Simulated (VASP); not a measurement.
# TiO2 (I4_1/amd) in VASP: a series of runs, part 2 of 3

VASP 6.6.1. Earlier steps stand in the parts before.

### 3 Electric field gradients, LDA (equal xx and yy strain of -2 %)

The input, INCAR:

```
PREC = Accurate ; ENCUT = 520
EDIFF = 1E-8 ; ISMEAR = -1
SIGMA = 0.08 ; LREAL = F
LASPH = T ; NELM = 100
ALGO = Normal ; ISIF = 2
LWAVE = F ; LCHARG = F
GGA = CA ; LEFG = T
NBANDS = 33
```

The input, KPOINTS:

```
Automatic mesh
0
Gamma
  13 13 13
```

The input, POSCAR:

```
TiO2
1.0
   -1.8546500000      1.8546500000      4.7570000000
    1.8546500000     -1.8546500000      4.7570000000
    1.8546500000      1.8546500000     -4.7570000000
Ti O
2 4
Direct
    0.0000000000      0.0000000000      0.0000000000
    0.7500000000      0.2500000000      0.5000000000
    0.2066000000      0.2066000000      0.0000000000
    0.9566000000      0.4566000000      0.5000000000
    0.5434000000      0.0434000000      0.5000000000
    0.7934000000      0.7934000000      0.0000000000
```

Potentials or basis: VASP PAW LDA potentials, release 64 (Ti_sv, O).

The run is started by

```bash
cat potpaw_LDA.64/Ti_sv/POTCAR potpaw_LDA.64/O/POTCAR > POTCAR
mpirun -np 1 vasp_std > vasp.out
```

OUTCAR:

```text
PREC = Accurate
   ENCUT = 520
   EDIFF = 1E-8
   ISMEAR = -1
   LREAL = F
   LASPH = T
   NELM = 100
   ISIF = 2
   GGA = CA

 ion  position               nearest neighbor table
   1  0.000  0.000  0.000-   5 1.90   4 1.90   5 1.90   4 1.90   3 1.97   6 1.97
   2  0.750  0.250  0.500-   6 1.90   3 1.90   6 1.90   3 1.90   4 1.97   5 1.97
   3  0.207  0.207  0.000-   2 1.90   2 1.90   1 1.97
   4  0.957  0.457  0.500-   1 1.90   1 1.90   2 1.97
   5  0.543  0.043  0.500-   1 1.90   1 1.90   2 1.97
   6  0.793  0.793  0.000-   2 1.90   2 1.90   1 1.97

  LATTYP: Found a body centered tetragonal cell.
 ALAT       =     3.7093000000
 C/A-ratio  =     2.5649044294

  Lattice vectors:

 A1 = (  -1.8546500000,   1.8546500000,   4.7570000000)
 A2 = (   1.8546500000,  -1.8546500000,   4.7570000000)
 A3 = (   1.8546500000,   1.8546500000,  -4.7570000000)

Analysis of symmetry for initial positions (statically):
=====================================================================
 Subroutine PRICEL returns:
 Original cell was already a primitive cell.

 Routine SETGRP: Setting up the symmetry group for a
 body centered tetragonal supercell.

 Subroutine GETGRP returns: Found 16 space group operations
 (whereof  8 operations were pure point group operations)
 out of a pool of 16 trial point group operations.

The static configuration has the point symmetry D_2d.
 The point group associated with its full space group is D_4h.

Analysis of symmetry for dynamics (positions and initial velocities):
=====================================================================
[... 1045 lines left out ...]
  Total        1.9852144      1.9852144      1.4704273      0.0000000      0.0000000      0.0000000
  in kB       48.5960457     48.5960457     35.9945757      0.0000000      0.0000000      0.0000000
  external PRESSURE =      44.3955557 kB  Pullay stress =       0.0000000 kB

 VOLUME and BASIS-vectors are now :
 -----------------------------------------------------------------------------
  energy-cutoff  :      520.00
  volume of cell :       65.45
      direct lattice vectors                 reciprocal lattice vectors
    -1.854650000  1.854650000  4.757000000     0.000000000  0.269592646  0.105108262
     1.854650000 -1.854650000  4.757000000     0.269592646  0.000000000  0.105108262
     1.854650000  1.854650000 -4.757000000     0.269592646  0.269592646  0.000000000

 POSITION                                       TOTAL-FORCE (eV/Angst)
 -----------------------------------------------------------------------------------
      0.00000      0.00000      0.00000        -0.000000     -0.000000     -0.000000
     -0.00000      1.85465      2.37850        -0.000000     -0.000000     -0.000000
      0.00000      0.00000      1.96559         0.000000      0.000000      0.107411
      0.00000      1.85465      4.34409        -0.000000     -0.000000      0.107411
      0.00000      1.85465      0.41291        -0.000000     -0.000000     -0.107411
      0.00000      0.00000      7.54841         0.000000      0.000000     -0.107411
 -----------------------------------------------------------------------------------
    total drift:                                0.000000      0.000000     -0.000000

  FREE ENERGIE OF THE ION-ELECTRON SYSTEM (eV)
  ---------------------------------------------------
  free  energy   TOTEN  =       -58.8159893113 eV

  energy  without entropy=      -58.8159891996  energy(sigma->0) =      -58.81598926

 Electric field gradients (V/A^2)
---------------------------------------------------------------------
 ion       V_xx      V_yy      V_zz      V_xy      V_xz      V_yz
---------------------------------------------------------------------
   1      -9.831    -9.831    19.663     0.002     0.001     0.001
   2      -9.831    -9.831    19.663     0.002     0.001     0.001
   3      -3.816     9.814    -5.998    -0.003    -0.003    -0.003
   4       9.814    -3.816    -5.998    -0.003    -0.003    -0.003
   5      -3.816     9.814    -5.998    -0.003    -0.003    -0.003
   6       9.814    -3.816    -5.998    -0.003    -0.003    -0.003
---------------------------------------------------------------------

 Electric field gradients after diagonalization (V/A^2)
 (convention: |V_zz| > |V_xx| > |V_yy|)
----------------------------------------------------------------------
 ion       V_xx      V_yy      V_zz     asymmetry (V_yy - V_xx)/ V_zz
----------------------------------------------------------------------
   1      -9.834    -9.829    19.663       0.000
   2      -9.834    -9.829    19.663       0.000
   3      -5.998    -3.816     9.814       0.222
   4      -5.998    -3.816     9.814       0.222
   5      -5.998    -3.816     9.814       0.222
   6      -5.998    -3.816     9.814       0.222
----------------------------------------------------------------------

           NMR quadrupolar parameters

 Cq : quadrupolar parameter    Cq=e*Q*V_zz/h
 eta: asymmetry parameters     (V_yy - V_xx)/ V_zz
 Q  : nuclear electric quadrupole moment in mb (millibarn)
----------------------------------------------------------------------
 ion       Cq(MHz)       eta       Q (mb)
----------------------------------------------------------------------
   1       0.048       0.000       1.000
   2       0.048       0.000       1.000
   3       0.024       0.222       1.000
   4       0.024       0.222       1.000
   5       0.024       0.222       1.000
   6       0.024       0.222       1.000
----------------------------------------------------------------------
```

stdout:

```text
POSCAR found type information on POSCAR TiO
 POSCAR found :  2 types and       6 ions
 scaLAPACK will be used
 LDA part: xc-table for (Slater(with rela. corr.)+CA(PZ))
 , standard interpolation
 POSCAR, INCAR and KPOINTS ok, starting setup
 FFT: planning ... GRIDC
 FFT: planning ... GRID_SOFT
 FFT: planning ... GRID
 WAVECAR not read
 entering main loop
ion   1

ion   2

ion   3

ion   4

ion   5

ion   6
```

Run time: 26 min. Hardware: 1 thread of Intel Xeon 8259CL, shared host; peak memory 0.45 GiB.

Results:

```yaml
Free_energy: -58.8160 eV
Pressure: 4.4 GPa
Largest_force: 0.107 eV/Å
Band_gap_on_the_k_mesh: 2.15 eV (least direct gap 2.47 eV)
Largest_electric_field_gradient_by_atom: Ti +19.7; O +9.8 V/Å²
```

Forces on the atoms (eV/Å):
```
Ti   0.000  0.000  0.000
Ti   0.000  0.000  0.000
O    0.000  0.000  0.107
O    0.000  0.000  0.107
O    0.000  0.000 -0.107
O    0.000  0.000 -0.107
```

Stress tensor (GPa, compression positive):
```
4.86 0.00 0.00
0.00 4.86 0.00
0.00 0.00 3.60
```

Electric field gradients, principal values (V/Å²):
```tsv
atom	least	middle	greatest (by size)
1 Ti	-9.829	-9.834	19.663
2 Ti	-9.829	-9.834	19.663
3 O	-3.816	-5.998	9.814
4 O	-3.816	-5.998	9.814
5 O	-3.816	-5.998	9.814
6 O	-3.816	-5.998	9.814
```

Caveat: the cell differs from its parent crystal (equal xx and yy strain of -2 %); the cell stands under pressure; without QUAD_EFG the Cq values of the log hold for a quadrupole moment of 1 mb, not for the nuclei. A k mesh can miss the band edges.

### 4 Electric field gradients, LDA (equal xx and yy strain of -2 %)

The input, INCAR:

```
SYSTEM = TiO2
PREC     = Accurate       ! precision mode
ENCUT    = 520            ! plane-wave cutoff, eV
EDIFF    = 1E-8           ! SCF threshold, eV
ISMEAR   = -1             ! smearing method
SIGMA    = 0.08           ! smearing width, eV
LREAL    = .FALSE.        ! projectors in reciprocal space
LASPH    = .TRUE.         ! aspherical terms in the spheres
NELM     = 100            ! most SCF steps
ALGO     = Normal         ! electronic algorithm
ISIF     = 2              ! what is computed and relaxed
LWAVE    = .FALSE.        ! write WAVECAR
LCHARG   = .FALSE.        ! write CHGCAR
GGA      = CA             ! functional
LEFG     = .TRUE.       
NBANDS   = 33             ! bands
```

The input, KPOINTS:

```
regular mesh
0
G
  13 13 13
  0 0 0
```

POSCAR is that of step 3.

Potentials or basis: VASP PAW LDA potentials, release 64 (Ti_sv, O).

The run is started by

```bash
cat potpaw_LDA.64/Ti_sv/POTCAR potpaw_LDA.64/O/POTCAR > POTCAR
mpirun -np 1 vasp_std > vasp.out
```

OUTCAR:

```text
SYSTEM = TiO2
   PREC = Accurate
   ENCUT = 520
   EDIFF = 1E-8
   ISMEAR = -1
   LREAL = .FALSE.
   LASPH = .TRUE.
   NELM = 100
   ISIF = 2
   GGA = CA

 ion  position               nearest neighbor table
   1  0.000  0.000  0.000-   5 1.90   4 1.90   5 1.90   4 1.90   3 1.97   6 1.97
   2  0.750  0.250  0.500-   6 1.90   3 1.90   6 1.90   3 1.90   4 1.97   5 1.97
   3  0.207  0.207  0.000-   2 1.90   2 1.90   1 1.97
   4  0.957  0.457  0.500-   1 1.90   1 1.90   2 1.97
   5  0.543  0.043  0.500-   1 1.90   1 1.90   2 1.97
   6  0.793  0.793  0.000-   2 1.90   2 1.90   1 1.97

  LATTYP: Found a body centered tetragonal cell.
 ALAT       =     3.7093000000
 C/A-ratio  =     2.5649044294

  Lattice vectors:

 A1 = (  -1.8546500000,   1.8546500000,   4.7570000000)
 A2 = (   1.8546500000,  -1.8546500000,   4.7570000000)
 A3 = (   1.8546500000,   1.8546500000,  -4.7570000000)

Analysis of symmetry for initial positions (statically):
=====================================================================
 Subroutine PRICEL returns:
 Original cell was already a primitive cell.

 Routine SETGRP: Setting up the symmetry group for a
 body centered tetragonal supercell.

 Subroutine GETGRP returns: Found 16 space group operations
 (whereof  8 operations were pure point group operations)
 out of a pool of 16 trial point group operations.

The static configuration has the point symmetry D_2d.
 The point group associated with its full space group is D_4h.

[... 1046 lines left out ...]
  -------------------------------------------------------------------------------------
  Total        1.9852144      1.9852144      1.4704273      0.0000000      0.0000000      0.0000000
  in kB       48.5960457     48.5960457     35.9945757      0.0000000      0.0000000      0.0000000
  external PRESSURE =      44.3955557 kB  Pullay stress =       0.0000000 kB

 VOLUME and BASIS-vectors are now :
 -----------------------------------------------------------------------------
  energy-cutoff  :      520.00
  volume of cell :       65.45
      direct lattice vectors                 reciprocal lattice vectors
    -1.854650000  1.854650000  4.757000000     0.000000000  0.269592646  0.105108262
     1.854650000 -1.854650000  4.757000000     0.269592646  0.000000000  0.105108262
     1.854650000  1.854650000 -4.757000000     0.269592646  0.269592646  0.000000000

 POSITION                                       TOTAL-FORCE (eV/Angst)
 -----------------------------------------------------------------------------------
      0.00000      0.00000      0.00000        -0.000000     -0.000000     -0.000000
     -0.00000      1.85465      2.37850        -0.000000     -0.000000     -0.000000
      0.00000      0.00000      1.96559         0.000000      0.000000      0.107411
      0.00000      1.85465      4.34409        -0.000000     -0.000000      0.107411
      0.00000      1.85465      0.41291        -0.000000     -0.000000     -0.107411
      0.00000      0.00000      7.54841         0.000000      0.000000     -0.107411
 -----------------------------------------------------------------------------------
    total drift:                                0.000000      0.000000     -0.000000

  FREE ENERGIE OF THE ION-ELECTRON SYSTEM (eV)
  ---------------------------------------------------
  free  energy   TOTEN  =       -58.8159893113 eV

  energy  without entropy=      -58.8159891996  energy(sigma->0) =      -58.81598926

 Electric field gradients (V/A^2)
---------------------------------------------------------------------
 ion       V_xx      V_yy      V_zz      V_xy      V_xz      V_yz
---------------------------------------------------------------------
   1      -9.831    -9.831    19.663     0.002     0.001     0.001
   2      -9.831    -9.831    19.663     0.002     0.001     0.001
   3      -3.816     9.814    -5.998    -0.003    -0.003    -0.003
   4       9.814    -3.816    -5.998    -0.003    -0.003    -0.003
   5      -3.816     9.814    -5.998    -0.003    -0.003    -0.003
   6       9.814    -3.816    -5.998    -0.003    -0.003    -0.003
---------------------------------------------------------------------

 Electric field gradients after diagonalization (V/A^2)
 (convention: |V_zz| > |V_xx| > |V_yy|)
----------------------------------------------------------------------
 ion       V_xx      V_yy      V_zz     asymmetry (V_yy - V_xx)/ V_zz
----------------------------------------------------------------------
   1      -9.834    -9.829    19.663       0.000
   2      -9.834    -9.829    19.663       0.000
   3      -5.998    -3.816     9.814       0.222
   4      -5.998    -3.816     9.814       0.222
   5      -5.998    -3.816     9.814       0.222
   6      -5.998    -3.816     9.814       0.222
----------------------------------------------------------------------

           NMR quadrupolar parameters

 Cq : quadrupolar parameter    Cq=e*Q*V_zz/h
 eta: asymmetry parameters     (V_yy - V_xx)/ V_zz
 Q  : nuclear electric quadrupole moment in mb (millibarn)
----------------------------------------------------------------------
 ion       Cq(MHz)       eta       Q (mb)
----------------------------------------------------------------------
   1       0.048       0.000       1.000
   2       0.048       0.000       1.000
   3       0.024       0.222       1.000
   4       0.024       0.222       1.000
   5       0.024       0.222       1.000
   6       0.024       0.222       1.000
----------------------------------------------------------------------
```

stdout:

```text
POSCAR found type information on POSCAR TiO
 POSCAR found :  2 types and       6 ions
 scaLAPACK will be used
 LDA part: xc-table for (Slater(with rela. corr.)+CA(PZ))
 , standard interpolation
 POSCAR, INCAR and KPOINTS ok, starting setup
 FFT: planning ... GRIDC
 FFT: planning ... GRID_SOFT
 FFT: planning ... GRID
 WAVECAR not read
 entering main loop
ion   1

ion   2

ion   3

ion   4

ion   5

ion   6
```

It took 14 min on 1 thread of Intel Xeon (Emerald Rapids), shared host; peak memory 0.45 GiB.

Results:

* Free energy: -58.8160 eV
* Pressure: 4.4 GPa
* Largest force: 0.107 eV/Å
* Band gap on the k mesh: 2.15 eV (least direct gap 2.47 eV)
* Largest electric field gradient by atom: Ti +19.7; O +9.8 V/Å²

Forces in eV/Å, atoms in the order of the input:
```
Ti   0.000  0.000  0.000
Ti   0.000  0.000  0.000
O    0.000  0.000  0.107
O    0.000  0.000  0.107
O    0.000  0.000 -0.107
O    0.000  0.000 -0.107
```

Stress tensor (GPa, compression positive):
```
4.86 0.00 0.00
0.00 4.86 0.00
0.00 0.00 3.60
```

Electric field gradients, principal values (V/Å²):
| atom | least | middle | greatest (by size) |
| --- | --- | --- | --- |
| 1 Ti | -9.829 | -9.834 | 19.663 |
| 2 Ti | -9.829 | -9.834 | 19.663 |
| 3 O | -3.816 | -5.998 | 9.814 |
| 4 O | -3.816 | -5.998 | 9.814 |
| 5 O | -3.816 | -5.998 | 9.814 |
| 6 O | -3.816 | -5.998 | 9.814 |

Caveat: the cell differs from its parent crystal (equal xx and yy strain of -2 %); the cell stands under pressure; without QUAD_EFG the Cq values of the log hold for a quadrupole moment of 1 mb, not for the nuclei. A k mesh can miss the band edges.

(Continued in part 3 of 3.)
